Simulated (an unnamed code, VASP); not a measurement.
Two plane-wave programs on LiHF2

```
Li H F
1.0
     2.52912   -1.50137   -0.25696
     2.52912    1.50137   -0.25696
    -2.92719    0.00000    4.68457
Li H F
1 1 2
Direct
  0.00000 0.00000 0.00000
  0.00000 0.00000 0.50000
  0.17367 0.17367 0.76011
  0.82633 0.82633 0.23989
```

Change from the starting cell: uniaxial_y strain +2.3%.

Alike in both runs: task single point; functional r2SCAN; k mesh 10 × 10 × 6; no spin polarisation.

|  | VASP | unnamed code |
| --- | --- | --- |
| version | VASP 6.6.1 | unnamed code |
| potentials or method | VASP PAW PBE potentials, release 64 (Li_sv, H, F) | plane waves, PAW |
| plane-wave cutoff (eV) | 520 | 500 |
| occupations | gaussian, width 0.01 eV | fixed |
| valence electrons in the cell | 18 | 18 |

|  | VASP | unnamed code | unnamed code less VASP |
| --- | --- | --- | --- |
| gap on the k mesh at the Fermi level (eV) | 9.14 | 9.11 | -0.034 |
| rms of the force components (eV/Å) | 0.032 | 0.010 | -0.0211 |

VASP's potentials were made for PBE, not for r2SCAN. Atom by atom the forces differ by 0.042 eV/Å (rms over components).

Noted on VASP's run: the cutoff is short for stress, so the pressure is rough.

How long it took:

|  | VASP | unnamed code |
| --- | --- | --- |
| wall time | not given | 2.7 s |
| run on | 1 core | 4 threads |
| processor | Intel Xeon Platinum 8375C (Ice Lake) | Intel Xeon Platinum 8375C (Ice Lake) |
| launch command | `mpirun -np 1 vasp_std > vasp.out` | `dft run input.yaml --threads 4 --pin off --max-ram 4608MiB --backend cpu --events-out ev --progress --plain --runs-dir out` |

Each run was timed once on a shared host, so it is rough. A time includes anything else that the run computed. The unnamed code was a development build.
